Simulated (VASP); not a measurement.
Wanted: the native input for a VASP 6.6.1 run.

```yaml
Task: single point
Functional: PBE
Potentials_or_basis: VASP PAW PBE potentials, release 64 (Cu, C, O)
Cutoff: 520 eV
k_mesh: 6 × 8 × 1
Occupations: gaussian, width 0.1 eV
Spin: no spin polarisation
Dipole_correction: yes
Further_INCAR_settings: ALGO = Normal; EDIFF = 1e-06; NBANDS = 84; NELMDL = -8
```

The structure of Cu12CO lies in POSCAR:

```
Cu12CO
1.0
    5.1332392119      0.0000000000      0.0000000000
    0.0000000000      3.6297482562      0.0000000000
    0.0000000000      0.0000000000     26.5665490148
Cu C O
12 1 1
Direct
    0.2500000000      0.5000000000      0.3199512287
    0.7500000000      0.5000000000      0.3199512287
    0.5000000000      0.0000000000      0.3682567050
    0.0000000000      0.0000000000      0.3682567050
    0.7500000000      0.5000000000      0.4165621812
    0.2500000000      0.5000000000      0.4165621812
    0.0000000000      0.0000000000      0.4636927071
    0.5000000000      0.0000000000      0.4646236116
    0.2488126941      0.5000000000      0.5130136192
    0.7511873059      0.5000000000      0.5130136192
    0.5000000000      0.0000000000      0.5614760070
    0.0000000000      0.0000000000      0.5558363870
    0.5000000000      0.5000000000      0.6026207189
    0.5000000000      0.5000000000      0.6467527035
```

The input as run:

INCAR

```
PREC = Accurate
ENCUT = 520
EDIFF = 1E-6
ISMEAR = 0
SIGMA = 0.1
LREAL = F
LASPH = T
NELM = 120
ALGO = Normal
ISIF = 2
LWAVE = F
LCHARG = F
LDIPOL = T
IDIPOL = 3
DIPOL = 0.5 0.5 0.466
GGA = PE
NBANDS = 84
GGA_COMPAT = F
NELMDL = -8
```

KPOINTS

```
regular mesh
0
Gamma
  6 8 1
```

Potentials or basis: VASP PAW PBE potentials, release 64 (Cu, C, O).

Launch:

```console
$ cat potpaw_PBE.64/Cu/POTCAR potpaw_PBE.64/C/POTCAR potpaw_PBE.64/O/POTCAR > POTCAR
$ mpirun -np 1 vasp_std > vasp.out
```

It gave:

```json
{
  "Largest force": "0.730 eV/Å",
  "Band gap on the k mesh": "zero (bands 71 and 72 overlap by 0.53 eV)"
}
```

Wall time 20 min on 1 thread of AMD EPYC 9R45 96-Core Processor (Zen 5) (shared host), peak memory 0.86 GiB.
